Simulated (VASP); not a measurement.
# CaC2 (Imm2) in VASP: a series of runs

CaC2 is run at these levels: LDA; tasks: single point.

Everything below comes from runs of VASP 6.6.1. Logs are shortened: lines on timing, memory, paths and dates and some standing lists are left out, and cuts for length are marked.

## 1. The cell of the first run

The structure is orthorhombic, space group Imm2 (No. 44). Conventional cell: a = 3.869 Å, b = 6.404 Å, c = 3.869 Å, α = 90.00°, β = 90.00°, γ = 90.00°. Ca (site symmetry mm2) has 10 C at 2.58 to 2.84 Å within 3.4 Å. Within 1.7 Å of C (site symmetry m) lie 1 C at 1.25 Å.

## 2. Single point, LDA (all C atoms moved -0.050 Å, as atom 2 along Cartesian [0 1 0])

INCAR reads:

```
PREC     = Accurate       # precision mode
ENCUT    = 520            # plane-wave cutoff, eV
EDIFF    = 1E-6           # SCF threshold, eV
ISMEAR   = 0              # smearing method
SIGMA    = 0.05           # smearing width, eV
LREAL    = False          # projectors in reciprocal space
LASPH    = True           # aspherical terms in the spheres
NELM     = 100            # most SCF steps
ALGO     = Normal         # electronic algorithm
ISIF     = 2              # what is computed and relaxed
LWAVE    = False          # write WAVECAR
LCHARG   = True           # write CHGCAR
GGA      = CA             # functional
LELF     = True           # ELF
LVHAR    = True         
NBANDS   = 16             # bands
```

KPOINTS reads:

```
regular mesh
0
Gamma
  10 10 10
```

POSCAR reads:

```
CaC2
1.0
   -1.9342985994      1.9342985994      3.2021112425
    1.9342985994     -1.9342985994      3.2021112425
    1.9342985994      1.9342985994     -3.2021112425
Ca C
1 2
Direct
    0.0000000000      0.0000000000      0.0000000000
    0.5849681384      0.5978927200     -0.0129245816
    0.3891826984      0.4021072800     -0.0129245816
```

Potentials or basis: VASP PAW LDA potentials, release 64 (Ca_sv, C).

Launch:

```console
$ cat potpaw_LDA.64/Ca_sv/POTCAR potpaw_LDA.64/C/POTCAR > POTCAR
$ mpirun -np 1 vasp_std > vasp.out
```

OUTCAR:

```text
PREC = Accurate
   ENCUT = 520
   EDIFF = 1E-6
   ISMEAR = 0
   LREAL = False
   LASPH = True
   NELM = 100
   ISIF = 2
   GGA = CA

 ion  position               nearest neighbor table
   1  0.000  0.000  0.000-   3 2.58   2 2.58
   2  0.585  0.598  0.987-   3 1.25   1 2.58
   3  0.389  0.402  0.987-   2 1.25   1 2.58

  LATTYP: Found a body centered tetragonal cell.
 ALAT       =     3.8685971988
 C/A-ratio  =     1.6554379161

  Lattice vectors:

 A1 = (  -1.9342985994,   1.9342985994,   3.2021112425)
 A2 = (   1.9342985994,  -1.9342985994,   3.2021112425)
 A3 = (   1.9342985994,   1.9342985994,  -3.2021112425)

Analysis of symmetry for initial positions (statically):
=====================================================================
 Subroutine PRICEL returns:
 Original cell was already a primitive cell.

 Routine SETGRP: Setting up the symmetry group for a
 body centered tetragonal supercell.

 Subroutine GETGRP returns: Found  4 space group operations
 (whereof  4 operations were pure point group operations)
 out of a pool of 16 trial point group operations.

The static configuration has the point symmetry C_2v.

Analysis of symmetry for dynamics (positions and initial velocities):
=====================================================================
 Subroutine PRICEL returns:
 Original cell was already a primitive cell.

 Routine SETGRP: Setting up the symmetry group for a
 body centered tetragonal supercell.

 Subroutine GETGRP returns: Found  4 space group operations
 (whereof  4 operations were pure point group operations)
 out of a pool of 16 trial point group operations.

The dynamic configuration has the point symmetry C_2v.

 Subroutine INISYM returns: Found  4 space group operations
 (whereof  4 operations are pure point group operations),
 and found     1 'primitive' translations

----------------------------------------------------------------------------------------

                                     Primitive cell

  volume of cell :      47.9229

  direct lattice vectors                    reciprocal lattice vectors
    -1.934298599  1.934298599  3.202111243     0.000000000  0.258491631  0.156146980
     1.934298599 -1.934298599  3.202111243     0.258491631  0.000000000  0.156146980
     1.934298599  1.934298599 -3.202111243     0.258491631  0.258491631  0.000000000

  length of vectors
     4.211477004  4.211477004  4.211477004     0.301993051  0.301993051  0.365562370

  position of ions in fractional coordinates (direct lattice)
     0.000000000  0.000000000  0.000000000
     0.584968138  0.597892720  0.987075418
     0.389182698  0.402107280  0.987075418

  ion indices of the primitive-cell ions
   primitive index   ion index
                 1           1
                 2           2
                 3           3

----------------------------------------------------------------------------------------

 KPOINTS: regular mesh

Automatic generation of k-mesh.
 Grid dimensions read from file:
 generate k-points for:   10   10   10

 Generating k-lattice:

  Cartesian coordinates                     Fractional coordinates (reciprocal lattice)
     0.000000000  0.025849163  0.015614698     0.100000000  0.000000000  0.000000000
     0.025849163  0.000000000  0.015614698     0.000000000  0.100000000  0.000000000
     0.025849163  0.025849163  0.000000000     0.000000000  0.000000000  0.100000000

  Length of vectors
     0.030199305  0.030199305  0.036556237

  Shift w.r.t. Gamma in fractional coordinates (k-lattice)
     0.000000000  0.000000000  0.000000000

 Subroutine IBZKPT returns following result:
 ===========================================

 Found    171 irreducible k-points:

 Following reciprocal coordinates:
            Coordinates               Weight
  0.000000  0.000000  0.000000      1.000000
  0.100000  0.000000 -0.000000      4.000000
  0.000000  0.100000 -0.000000      4.000000
  0.200000  0.000000 -0.000000      4.000000
  0.000000  0.200000 -0.000000      4.000000
  0.300000  0.000000  0.000000      4.000000
[... 16 lines left out ...]
 -0.300000  0.100000 -0.000000      8.000000
  0.000000 -0.200000 -0.100000      8.000000
 [... further k-points ...]
   k-points           NKPTS =    171   k-points in BZ     NKDIM =    171   number of bands    NBANDS=     16
   number of dos      NEDOS =    301   number of ions     NIONS =      3
   total plane-waves  NPLWV =  32768
   dimension x,y,z NGX =    32 NGY =   32 NGZ =   32
   dimension x,y,z NGXF=    64 NGYF=   64 NGZF=   64
   ions per type =               1   2
   NGX,Y,Z   is equivalent  to a cutoff of  12.63, 12.63, 12.63 a.u.
   NGXF,Y,Z  is equivalent  to a cutoff of  25.26, 25.26, 25.26 a.u.
 SYSTEM =  unknown system
   PREC   = accura    normal or accurate (medium, high low for compatibility)
   ISTART =      0    job   : 0-new  1-cont  2-samecut
   ICHARG =      2    charge: 1-file 2-atom 10-const
   ISPIN  =      1    spin polarized calculation?
   LNONCOLLINEAR =      F non collinear calculations
   LSORBIT =      F    spin-orbit coupling
   LASPH  =      T    aspherical Exc in radial PAW
   ENCUT  =  520.0 eV  38.22 Ry    6.18 a.u.   7.83  7.83  7.83*2*pi/ulx,y,z
   NELM   =    100;   NELMIN=  2; NELMDL= -5     # of ELM steps
   EDIFF  = 0.1E-05   stopping-criterion for ELM
   LREAL  =      F    real-space projection
   EDIFFG = 0.1E-04   stopping-criterion for IOM
   NSW    =      0    number of steps for IOM
   IBRION =     -1    ionic relax: 0-MD 1-quasi-New 2-CG
   NFREE  =      0    steps in history (QN), initial steepest desc. (CG)
   ISIF   =      2    stress and relaxation
   ISYM   =      2    0-nonsym 1-usesym 2-fastsym
   POTIM  = 0.5000    time-step for ionic-motion
   TEBEG  =    0.0;   TEEND  =   0.0 temperature during run
   PSTRESS=    0.0 pullay stress
   NELECT =      18.0000    total number of electrons
   NUPDOWN=      -1.0000    fix difference up-down
   EMIN   =  10.00;   EMAX   =-10.00  energy-range for DOS
   EFERMI =   0.00;   METHOD = LEGACY
   ISMEAR =     0;   SIGMA  =   0.05  broadening in eV -4-tet -1-fermi 0-gaus
   EFERMI_NEDOS =   21; number of points for ismear=-14 and -15
   IALGO  =     38    algorithm
   IMIX   =      4    mixing-type and parameters
     AMIX     =   0.40;   BMIX     =  1.00
     AMIX_MAG =   1.60;   BMIX_MAG =  1.00
  volume/ion in A,a.u.               =      15.97       107.80
  Fermi-wavevector in a.u.,A,eV,Ry     =   1.181185  2.232116 18.982815  1.395198
  Thomas-Fermi vector in A             =   2.317463
   LORBIT       =      0    0 simple, 1 ext, 2 COOP (PROOUT), +10 PAW based schemes
   GGA     = CA    functional components
   LHFCALC =     F    Hartree Fock is set to
   AEXX    =    0.0000 exact exchange contribution
   IVDW    =     0    specifies the selected vdW correction
   LEPSILON=     F    determine dielectric tensor
   LRPA    =     F    only Hartree local field effects (RPA)
 non-spin polarized calculation
 Gauss-broadening in eV      SIGMA  =   0.05
  energy-cutoff  :      520.00
  volume of cell :       47.92
 maximum number of plane-waves:      1304
   NGX = 15   NGY = 15   NGZ = 15

 number of electron      18.0000001 magnetization

 Free energy of the ion-electron system (eV)
  ---------------------------------------------------
  ext. energy  EPLUGINS =         0.00000000
  ---------------------------------------------------
  free energy    TOTEN  =       -22.13593186 eV

  energy without entropy =      -22.13593186  energy(sigma->0) =      -22.13593186

 E-fermi :   1.5942     XC(G=0):  -9.8136

 val. band max:        1.2701171419   @ k =  -0.4000  -0.4000   0.4000
 cond. band min:       2.4395132647   @ k =   0.5000   0.5000   0.0000
 fundamental gap:      1.1693961228
 Fermi energy:         1.5942472042

 k-point     1 :       0.0000    0.0000    0.0000
  band No.  band energies     occupation
      1     -37.1948      2.00000
      2     -18.5056      2.00000
      3     -18.5052      2.00000
      4     -18.3850      2.00000
      5     -11.4609      2.00000
      6      -1.4576      2.00000
[... 8 lines left out ...]
     15      10.4396      0.00000
     16      10.4767      0.00000

 k-point     2 :       0.1000    0.0000   -0.0000
  band No.  band energies     occupation
      1     -37.1937      2.00000
      2     -18.5210      2.00000
      3     -18.5048      2.00000
      4     -18.3894      2.00000
      5     -11.4175      2.00000
      6      -1.7064      2.00000
[... 8 lines left out ...]
     15      10.1757      0.00000
     16      10.3403      0.00000

 k-point     3 :       0.0000    0.1000   -0.0000
  band No.  band energies     occupation
      1     -37.1937      2.00000
      2     -18.5207      2.00000
      3     -18.5052      2.00000
      4     -18.3894      2.00000
      5     -11.4175      2.00000
      6      -1.7065      2.00000
[... 8 lines left out ...]
     15      10.2002      0.00000
     16      10.3143      0.00000

 k-point     4 :       0.2000    0.0000   -0.0000
  band No.  band energies     occupation
      1     -37.1909      2.00000
      2     -18.5620      2.00000
      3     -18.5040      2.00000
      4     -18.3995      2.00000
      5     -11.3027      2.00000
      6      -2.1337      2.00000
[... 8 lines left out ...]
     15       9.5254      0.00000
     16       9.9233      0.00000
[... 324 lines left out ...]
 k-point    22 :       0.0000   -0.3000   -0.1000
  band No.  band energies     occupation
      1     -37.1842      2.00000
      2     -18.6464      2.00000
      3     -18.5119      2.00000
      4     -18.4154      2.00000
      5     -11.0616      2.00000
      6      -2.6138      2.00000
[... 8 lines left out ...]
     15       9.0508      0.00000
     16       9.3046      0.00000

 k-point    23 :      -0.3000    0.1000   -0.0000
  band No.  band energies     occupation
      1     -37.1872      2.00000
      2     -18.6063      2.00000
      3     -18.5123      2.00000
      4     -18.4053      2.00000
      5     -11.1757      2.00000
      6      -2.2519      2.00000
[... 8 lines left out ...]
     15       8.8211      0.00000
     16       9.9055      0.00000

 k-point    24 :       0.0000   -0.2000   -0.1000
  band No.  band energies     occupation
      1     -37.1872      2.00000
      2     -18.6063      2.00000
      3     -18.5126      2.00000
      4     -18.4052      2.00000
      5     -11.1754      2.00000
      6      -2.2524      2.00000
[... 8 lines left out ...]
     15       8.8216      0.00000
     16       9.9038      0.00000

 [... further k-points ...]

------------------------ aborting loop because EDIFF is reached ----------------------------------------

  FORCE on cell =-STRESS in cart. coord.  units (eV):
  Direction    XX          YY          ZZ          XY          YZ          ZX
  --------------------------------------------------------------------------------------
  -------------------------------------------------------------------------------------
  Total       -1.1277063     -1.1353038     -1.3580334      0.0000000      0.0000000      0.0000000
  in kB      -37.7018936    -37.9558932    -45.4022718      0.0000000      0.0000000      0.0000000
  external PRESSURE =     -40.3533528 kB  Pullay stress =       0.0000000 kB

 VOLUME and BASIS-vectors are now :
 -----------------------------------------------------------------------------
  energy-cutoff  :      520.00
  volume of cell :       47.92
      direct lattice vectors                 reciprocal lattice vectors
    -1.934298599  1.934298599  3.202111243     0.000000000  0.258491631  0.156146980
     1.934298599 -1.934298599  3.202111243     0.258491631  0.000000000  0.156146980
     1.934298599  1.934298599 -3.202111243     0.258491631  0.258491631  0.000000000

 POSITION                                       TOTAL-FORCE (eV/Angst)
 -----------------------------------------------------------------------------------
      0.00000      0.00000      0.00000        -0.000000     -0.122814      0.000000
      1.93430      1.88430      0.62693         0.000000      0.061407      0.182429
      1.93430      1.88430     -0.62693        -0.000000      0.061407     -0.182429
 -----------------------------------------------------------------------------------
    total drift:                               -0.000000     -0.000029     -0.000000

  FREE ENERGIE OF THE ION-ELECTRON SYSTEM (eV)
  ---------------------------------------------------
  free  energy   TOTEN  =       -22.1359318624 eV

  energy  without entropy=      -22.1359318624  energy(sigma->0) =      -22.13593186
```

Run time: 77 s. Hardware: 1 thread of Intel Xeon Platinum 8259CL at 2.50GHz (Skylake/Cascade Lake), shared host; peak memory 0.25 GiB.

What came out:

| Item | Value |
| --- | --- |
| Free energy | -22.1359 eV |
| Pressure | -4.0 GPa |
| Largest force | 0.192 eV/Å |
| Band gap on the k mesh | 1.17 eV (least direct gap 2.23 eV) |

Forces in eV/Å, atoms in the order of the input:
```
Ca   0.000 -0.123  0.000
C    0.000  0.061  0.182
C    0.000  0.061 -0.182
```

Caveat: the cell differs from its parent crystal (all C atoms moved -0.050 Å, as atom 2 along Cartesian [0 1 0]); the cell stands under tension. A k mesh can miss the band edges.

## 3. Single point, LDA (all C atoms moved +0.075 Å, as atom 2 along Cartesian [0 1 0])

INCAR reads:

```
SYSTEM = CaC2
  PREC = Accurate
  ENCUT = 520
  EDIFF = 1E-6
  ISMEAR = 0
  SIGMA = 0.05
  LREAL = .FALSE.
  LASPH = .TRUE.
  NELM = 100
  ALGO = Normal
  ISIF = 2
  LWAVE = .FALSE.
  LCHARG = .FALSE.
  NBANDS = 16
```

KPOINTS reads:

```
Automatic mesh
0
G
  10 10 10
  0 0 0
```

POSCAR reads:

```
CaC2
1.0
   -1.9342985994      1.9342985994      3.2021112425
    1.9342985994     -1.9342985994      3.2021112425
    1.9342985994      1.9342985994     -3.2021112425
Ca C
1 2
Direct
    0.0000000000      0.0000000000      0.0000000000
    0.6172795923      0.5978927200      0.0193868723
    0.4214941523      0.4021072800      0.0193868723
```

Potentials or basis: VASP PAW LDA potentials, release 64 (Ca_sv, C).

Launch:

```console
$ cat potpaw_LDA.64/Ca_sv/POTCAR potpaw_LDA.64/C/POTCAR > POTCAR
$ mpirun -np 1 vasp_std > vasp.out
```

It took 75 s on 1 thread of Intel Xeon Platinum 8259CL at 2.50GHz (Skylake/Cascade Lake), shared host; peak memory 0.25 GiB.

It converged, with:

```
Free energy            : -22.1321 eV
Pressure               : -4.0 GPa
Largest force          : 0.204 eV/Å
Band gap on the k mesh : 1.17 eV (least direct gap 2.23 eV)
```

Forces in eV/Å, atoms in the order of the input:
```
Ca   0.000  0.185  0.000
C    0.000 -0.092  0.182
C    0.000 -0.092 -0.182
```

Stress tensor (GPa, compression positive):
```
-3.67  0.00  0.00
 0.00 -3.73  0.00
 0.00  0.00 -4.57
```

Levels at points of the mesh, in eV from the valence-band top:
```tsv
k point	band 6	band 7	band 8	band 9	band 10	band 11	band 12	band 13
(0.00, 0.00, 0.00)	-2.73	-2.07	-0.99	-0.99	3.11	3.13	4.22	5.09
(0.50, 0.00, 0.00)	-4.20	-2.33	-1.84	-0.83	4.82	5.80	6.00	6.21
(0.00, 0.50, 0.00)	-4.20	-2.33	-1.83	-0.83	4.79	5.72	6.14	6.19
(0.50, 0.50, 0.00)	-2.89	-2.73	-1.59	-1.06	1.17	5.70	6.40	7.13
(0.50, 0.50, 0.50)	-4.40	-1.61	-1.61	0.00	3.11	5.75	6.22	6.60
```

Caveat: the cell differs from its parent crystal (all C atoms moved +0.075 Å, as atom 2 along Cartesian [0 1 0]); the cell stands under tension. A k mesh can miss the band edges.
